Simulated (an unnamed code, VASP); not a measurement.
## Two plane-wave programs on MgS

File INCAR:

```
SYSTEM = MgS
PREC = Accurate ; ENCUT = 600
EDIFF = 1E-6 ; ISMEAR = 0
SIGMA = 0.01 ; LREAL = .FALSE.
LASPH = .TRUE. ; NELM = 120
ALGO = Normal ; ISIF = 2
LWAVE = .FALSE. ; LCHARG = .FALSE.
NBANDS = 11 ; GGA_COMPAT = .FALSE.
```

KPOINTS

```
Automatic mesh
0
G
  6 6 6
  0 0 0
```

POSCAR

```
MgS
1.0
    0.0000000000      2.7969294923      2.7969294923
    2.7969294923      0.0000000000      2.7969294923
    2.7969294923      2.7969294923      0.0000000000
Mg S
1 1
Direct
    0.0000000000      0.0000000000      0.0000000000
    0.2500000000      0.2500000000      0.2500000000
```

Input for the unnamed code:

```yaml
crystal:
  lattice:
    - [0.0, 2.7969294923, 2.7969294923]
    - [2.7969294923, 0.0, 2.7969294923]
    - [2.7969294923, 2.7969294923, 0.0]
  atoms:
    - { symbol: Mg, position: [0.0, 0.0, 0.0] }
    - { symbol: S, position: [0.25, 0.25, 0.25] }
basis:
  ecutwfc: 420
kpoints:
  mp_grid: { grid: [6, 6, 6] }
  band_path:
    path:
      - [0.0, 0.0, 0.0]
      - [0.0, 0.0, 0.0]
      - [0.5, 0.5, 0.0]
      - [0.5, 0.5, 0.5]
      - [0.0053417419, 0.0053417419, 0.0]
      - [-0.0053417419, -0.0053417419, 0.0]
      - [0.0061681122, 0.0061681122, 0.0061681122]
      - [-0.0061681122, -0.0061681122, -0.0061681122]
      - [0.0053417419, 0.0053417419, 0.0]
      - [-0.0053417419, -0.0053417419, 0.0]
      - [0.5053417419, 0.5053417419, 0.0]
      - [0.4946582581, 0.4946582581, 0.0]
      - [0.5, 0.5053417419, 0.0053417419]
      - [0.5, 0.4946582581, -0.0053417419]
      - [0.5061681122, 0.5061681122, 0.5061681122]
      - [0.4938318878, 0.4938318878, 0.4938318878]
      - [0.4962228181, 0.5037771819, 0.5]
      - [0.5037771819, 0.4962228181, 0.5]
    npoints: 1
hamiltonian:
  xc: lda
  pseudopotentials: { kind: paw, paw: { folder: soft_1 } }
scf:
  occupations: { method: fixed }
  n_extra_bands: 5
output:
  forces: true
  stress: true
  eigenvalues: true
```

Alike in both runs: task single point; functional LDA; k mesh 6 × 6 × 6; no spin polarisation.

|  | VASP | unnamed code |
| --- | --- | --- |
| version | VASP 6.6.1 | unnamed code |
| potentials or method | VASP PAW LDA potentials, release 64 (Mg, S), cutoff 600 eV | scalar-relativistic, plane waves, PAW |
| occupations | gaussian, width 0.01 eV | fixed |
| valence electrons in the cell | 8 | 16 |

```csv
,VASP,unnamed code,unnamed code less VASP
gap on the k mesh at the Fermi level (eV),3.38,3.36,-0.012
least direct gap on the mesh (eV),3.38,3.36,-0.012
pressure (GPa),-0.3,0.0,+0.32
```

LDA's correlation is that of Perdew and Zunger in VASP and of Perdew and Wang (1992) in the unnamed code. VASP's potentials hold 8 valence electrons a cell and the unnamed code's 16, so a difference there can come from the potentials and not from the codes.

Time and hardware:

|  | unnamed code | VASP |
| --- | --- | --- |
| wall time | 0.7 s | not given |
| run on | 4 threads | 1 core |
| processor | AMD EPYC 7R43 (Zen 3) | Intel Xeon 6975P-C (Granite Rapids) |
| launch command | `dft run input.yaml --threads 4 --pin off --max-ram 10240MiB --backend cpu --events-out ev --progress --plain --runs-dir out` | `mpirun -np 1 vasp_std > vasp.out` |

Each time is that of a single run on a shared host, so it is rough. A time includes anything else that the run computed. The unnamed code was a development build.
